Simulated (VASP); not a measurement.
# V (Im-3m) in VASP: single point with PBE

Aim: the single point of V with PBE.

Everything below comes from runs of VASP 6.6.1. Logs are shortened: lines on timing, memory, paths and dates and some standing lists are left out, and cuts for length are marked.

### Step 1. The cell of the first run

Symmetry: Im-3m, No. 229, cubic system. Conventional cell: a = 3.020 Å, b = 3.020 Å, c = 3.020 Å, α = 90.00°, β = 90.00°, γ = 90.00°. V (site symmetry m-3m) has 14 V at 2.62 to 3.02 Å within 3.5 Å.

### Step 2. Single point, PBE, collinear spin, ferromagnetic start

File INCAR:

```
SYSTEM = V
ALGO = Normal ; EDIFF = 1E-6
ENCUT = 500 ; GGA = PE
GGA_COMPAT = .False. ; ISIF = 2
ISMEAR = 0 ; ISPIN = 2
LASPH = .True. ; LCHARG = .False.
LMAXMIX = 4 ; LORBIT = 11
LREAL = .False. ; LWAVE = .False.
MAGMOM = 1 ; NBANDS = 16
NELM = 200 ; PREC = Accurate
SIGMA = 0.05
```

File KPOINTS:

```
k-points
0
Gamma
  16 16 16
  0 0 0
```

File POSCAR:

```
V
1.0
   -1.5099998538      1.5099998538      1.5099998538
    1.5099998538     -1.5099998538      1.5099998538
    1.5099998538      1.5099998538     -1.5099998538
V
1
Direct
    0.0000000000      0.0000000000      0.0000000000
```

Potentials or basis: VASP PAW PBE potentials, release 64 (V_sv).

Launch:

```bash
cat potpaw_PBE.64/V_sv/POTCAR > POTCAR
mpirun -np 1 vasp_std > vasp.out
```

OUTCAR:

```text
SYSTEM = V
   EDIFF = 1E-6
   ENCUT = 500
   GGA = PE
   ISIF = 2
   ISMEAR = 0
   ISPIN = 2
   LASPH = .True.
   LORBIT = 11
   LREAL = .False.
   NELM = 200
   PREC = Accurate

 ion  position               nearest neighbor table
   1  0.000  0.000  0.000-

  LATTYP: Found a body centered cubic cell.
 ALAT       =     3.0199997076

  Lattice vectors:

 A1 = (  -1.5099998538,   1.5099998538,   1.5099998538)
 A2 = (   1.5099998538,  -1.5099998538,   1.5099998538)
 A3 = (   1.5099998538,   1.5099998538,  -1.5099998538)

Analysis of symmetry for initial positions (statically):
=====================================================================
 Subroutine PRICEL returns:
 Original cell was already a primitive cell.

 Routine SETGRP: Setting up the symmetry group for a
 body centered cubic supercell.

 Subroutine GETGRP returns: Found 48 space group operations
 (whereof 48 operations were pure point group operations)
 out of a pool of 48 trial point group operations.

The static configuration has the point symmetry O_h .

Analysis of symmetry for dynamics (positions and initial velocities):
=====================================================================
 Subroutine PRICEL returns:
 Original cell was already a primitive cell.

 Routine SETGRP: Setting up the symmetry group for a
 body centered cubic supercell.

 Subroutine GETGRP returns: Found 48 space group operations
 (whereof 48 operations were pure point group operations)
 out of a pool of 48 trial point group operations.

The dynamic configuration has the point symmetry O_h .

Analysis of structural, dynamic, and magnetic symmetry:
=====================================================================
 Subroutine PRICEL returns:
 Original cell was already a primitive cell.

 Routine SETGRP: Setting up the symmetry group for a
 body centered cubic supercell.

 Subroutine GETGRP returns: Found 48 space group operations
 (whereof 48 operations were pure point group operations)
 out of a pool of 48 trial point group operations.

The overall configuration has the point symmetry O_h .

 Subroutine INISYM returns: Found 48 space group operations
 (whereof 48 operations are pure point group operations),
 and found     1 'primitive' translations

----------------------------------------------------------------------------------------

                                     Primitive cell

  volume of cell :      13.7718

  direct lattice vectors                    reciprocal lattice vectors
    -1.509999854  1.509999854  1.509999854     0.000000000  0.331125860  0.331125860
     1.509999854 -1.509999854  1.509999854     0.331125860  0.000000000  0.331125860
     1.509999854  1.509999854 -1.509999854     0.331125860  0.331125860  0.000000000

  length of vectors
     2.615396466  2.615396466  2.615396466     0.468282682  0.468282682  0.468282682

  position of ions in fractional coordinates (direct lattice)
     0.000000000  0.000000000  0.000000000

  ion indices of the primitive-cell ions
   primitive index   ion index
                 1           1

----------------------------------------------------------------------------------------

 KPOINTS: k-points

Automatic generation of k-mesh.
 Grid dimensions read from file:
 generate k-points for:   16   16   16

 Generating k-lattice:

  Cartesian coordinates                     Fractional coordinates (reciprocal lattice)
     0.000000000  0.020695366  0.020695366     0.062500000  0.000000000  0.000000000
     0.020695366  0.000000000  0.020695366     0.000000000  0.062500000  0.000000000
     0.020695366  0.020695366  0.000000000     0.000000000  0.000000000  0.062500000

  Length of vectors
     0.029267668  0.029267668  0.029267668

  Shift w.r.t. Gamma in fractional coordinates (k-lattice)
     0.000000000  0.000000000  0.000000000

 Subroutine IBZKPT returns following result:
 ===========================================

 Found    145 irreducible k-points:

 Following reciprocal coordinates:
            Coordinates               Weight
  0.000000  0.000000  0.000000      1.000000
  0.062500  0.000000  0.000000     12.000000
  0.125000  0.000000  0.000000     12.000000
  0.187500  0.000000  0.000000     12.000000
  0.250000  0.000000  0.000000     12.000000
  0.312500  0.000000  0.000000     12.000000
[... 16 lines left out ...]
  0.187500  0.187500  0.000000     24.000000
  0.250000  0.187500  0.000000     48.000000
 [... further k-points ...]
   k-points           NKPTS =    145   k-points in BZ     NKDIM =    145   number of bands    NBANDS=     16
   number of dos      NEDOS =    301   number of ions     NIONS =      1
   total plane-waves  NPLWV =   8000
   dimension x,y,z NGX =    20 NGY =   20 NGZ =   20
   dimension x,y,z NGXF=    40 NGYF=   40 NGZF=   40
   ions per type =               1
   NGX,Y,Z   is equivalent  to a cutoff of  12.71, 12.71, 12.71 a.u.
   NGXF,Y,Z  is equivalent  to a cutoff of  25.43, 25.43, 25.43 a.u.
 SYSTEM =  V
   PREC   = accura    normal or accurate (medium, high low for compatibility)
   ISTART =      0    job   : 0-new  1-cont  2-samecut
   ICHARG =      2    charge: 1-file 2-atom 10-const
   ISPIN  =      2    spin polarized calculation?
   LNONCOLLINEAR =      F non collinear calculations
   LSORBIT =      F    spin-orbit coupling
   LASPH  =      T    aspherical Exc in radial PAW
   ENCUT  =  500.0 eV  36.75 Ry    6.06 a.u.   4.77  4.77  4.77*2*pi/ulx,y,z
   NELM   =    200;   NELMIN=  2; NELMDL= -5     # of ELM steps
   EDIFF  = 0.1E-05   stopping-criterion for ELM
   LREAL  =      F    real-space projection
   EDIFFG = 0.1E-04   stopping-criterion for IOM
   NSW    =      0    number of steps for IOM
   IBRION =     -1    ionic relax: 0-MD 1-quasi-New 2-CG
   NFREE  =      0    steps in history (QN), initial steepest desc. (CG)
   ISIF   =      2    stress and relaxation
   ISYM   =      2    0-nonsym 1-usesym 2-fastsym
   POTIM  = 0.5000    time-step for ionic-motion
   TEBEG  =    0.0;   TEEND  =   0.0 temperature during run
   PSTRESS=    0.0 pullay stress
   NELECT =      13.0000    total number of electrons
   NUPDOWN=      -1.0000    fix difference up-down
   EMIN   =  10.00;   EMAX   =-10.00  energy-range for DOS
   EFERMI =   0.00;   METHOD = LEGACY
   ISMEAR =     0;   SIGMA  =   0.05  broadening in eV -4-tet -1-fermi 0-gaus
   EFERMI_NEDOS =   21; number of points for ismear=-14 and -15
   IALGO  =     38    algorithm
   IMIX   =      4    mixing-type and parameters
     AMIX     =   0.40;   BMIX     =  1.00
     AMIX_MAG =   1.60;   BMIX_MAG =  1.00
  volume/ion in A,a.u.               =      13.77        92.94
  Fermi-wavevector in a.u.,A,eV,Ry     =   1.605927  3.034761 35.089432  2.579000
  Thomas-Fermi vector in A             =   2.702195
   LORBIT       =     11    0 simple, 1 ext, 2 COOP (PROOUT), +10 PAW based schemes
   GGA     = PE    functional components
   LHFCALC =     F    Hartree Fock is set to
   AEXX    =    0.0000 exact exchange contribution
   IVDW    =     0    specifies the selected vdW correction
   LEPSILON=     F    determine dielectric tensor
   LRPA    =     F    only Hartree local field effects (RPA)
 spin polarized calculation
 Gauss-broadening in eV      SIGMA  =   0.05
  energy-cutoff  :      500.00
  volume of cell :       13.77
 maximum number of plane-waves:       370
   NGX =  9   NGY =  9   NGZ =  9

 number of electron      12.9999994 magnetization       0.0040797

 number of electron      12.9999994 magnetization      -0.0012805

 Free energy of the ion-electron system (eV)
  ---------------------------------------------------
  ext. energy  EPLUGINS =         0.00000000
  ---------------------------------------------------
  free energy    TOTEN  =        -8.98618540 eV

  energy without entropy =       -8.98318793  energy(sigma->0) =       -8.98468667

 E-fermi :   9.4227     XC(G=0): -12.7863

 val. band max:        9.4109133841   @ k =   0.2500   0.0000   0.0000
 cond. band min:       9.4233676876   @ k =  -0.1875   0.1875   0.0625
 fundamental gap:      0.0124543036
 Fermi energy:         9.4226922172

 spin component 1

 k-point     1 :       0.0000    0.0000    0.0000
  band No.  band energies     occupation
      1     -54.3246      1.00000
      2     -27.6598      1.00000
      3     -27.6598      1.00000
      4     -27.6598      1.00000
      5       2.8962      1.00000
      6       9.8327      0.00000
[... 8 lines left out ...]
     15      36.5983      0.00000
     16      40.6808      0.00000

 k-point     2 :       0.0625    0.0000    0.0000
  band No.  band energies     occupation
      1     -54.3177      1.00000
      2     -27.6929      1.00000
      3     -27.6699      1.00000
      4     -27.6598      1.00000
      5       3.0510      1.00000
      6       9.7677      0.00000
[... 8 lines left out ...]
     15      36.8842      0.00000
     16      39.0044      0.00000
[... 387 lines left out ...]
      5       6.1517      1.00000
      6       8.7231      1.00000
[... 8 lines left out ...]
     15      36.1017      0.00000
     16      39.3323      0.00000

 k-point    24 :       0.2500    0.1875    0.0000
  band No.  band energies     occupation
      1     -54.1648      1.00000
      2     -28.3127      1.00000
      3     -27.9246      1.00000
      4     -27.7298      1.00000
      5       6.7813      1.00000
      6       8.4994      1.00000
[... 8 lines left out ...]
     15      36.2631      0.00000
     16      40.0114      0.00000

 [... further k-points ...]

 spin component 2

 k-point     1 :       0.0000    0.0000    0.0000
  band No.  band energies     occupation
      1     -54.3255      1.00000
      2     -27.6607      1.00000
      3     -27.6607      1.00000
      4     -27.6607      1.00000
      5       2.8954      1.00000
      6       9.8314      0.00000
[... 8 lines left out ...]
     15      36.5980      0.00000
     16      40.6795      0.00000

 k-point     2 :       0.0625    0.0000    0.0000
  band No.  band energies     occupation
      1     -54.3187      1.00000
      2     -27.6938      1.00000
      3     -27.6708      1.00000
      4     -27.6608      1.00000
      5       3.0502      1.00000
      6       9.7664      0.00000
[... 8 lines left out ...]
     15      36.8838      0.00000
     16      39.0034      0.00000
[... 387 lines left out ...]
      5       6.1509      1.00000
      6       8.7221      1.00000
[... 8 lines left out ...]
     15      36.1010      0.00000
     16      39.3314      0.00000

 k-point    24 :       0.2500    0.1875    0.0000
  band No.  band energies     occupation
      1     -54.1658      1.00000
      2     -28.3137      1.00000
      3     -27.9256      1.00000
      4     -27.7307      1.00000
      5       6.7804      1.00000
      6       8.4984      1.00000
[... 8 lines left out ...]
     15      36.2623      0.00000
     16      40.0105      0.00000

 [... further k-points ...]
[... 5 lines left out ...]
  --------------------------------------------------------------------------------------
  -------------------------------------------------------------------------------------
  Total       -0.3239029     -0.3239029     -0.3239029      0.0000000     -0.0000000     -0.0000000
  in kB      -37.6820709    -37.6820709    -37.6820709      0.0000000     -0.0000000     -0.0000000
  external PRESSURE =     -37.6820709 kB  Pullay stress =       0.0000000 kB

 VOLUME and BASIS-vectors are now :
 -----------------------------------------------------------------------------
  energy-cutoff  :      500.00
  volume of cell :       13.77
      direct lattice vectors                 reciprocal lattice vectors
    -1.509999854  1.509999854  1.509999854     0.000000000  0.331125860  0.331125860
     1.509999854 -1.509999854  1.509999854     0.331125860  0.000000000  0.331125860
     1.509999854  1.509999854 -1.509999854     0.331125860  0.331125860  0.000000000

 POSITION                                       TOTAL-FORCE (eV/Angst)
 -----------------------------------------------------------------------------------
      0.00000      0.00000      0.00000        -0.000000     -0.000000      0.000000
 -----------------------------------------------------------------------------------
    total drift:                                0.000000     -0.000000      0.000000

  FREE ENERGIE OF THE ION-ELECTRON SYSTEM (eV)
  ---------------------------------------------------
  free  energy   TOTEN  =        -8.9861854017 eV

  energy  without entropy=       -8.9831879320  energy(sigma->0) =       -8.98468667

 total charge

# of ion       s       p       d       tot
------------------------------------------
    1        2.335   6.217   3.060  11.612

 magnetization (x)

# of ion       s       p       d       tot
------------------------------------------
    1       -0.000  -0.000  -0.001  -0.001
```

Run time: 69 s. Hardware: 1 thread of Intel Xeon 8481C, shared host; peak memory 0.16 GiB.

What came out:

```yaml
Free_energy: -8.9862 eV
Pressure: -3.8 GPa
Net_moment: 0.00 μB per cell
Valence_electrons_inside_the_program's_atomic_spheres: V 11.61
```

Caveat: the cell stands under tension; the moments typed at the start vanished in this run.
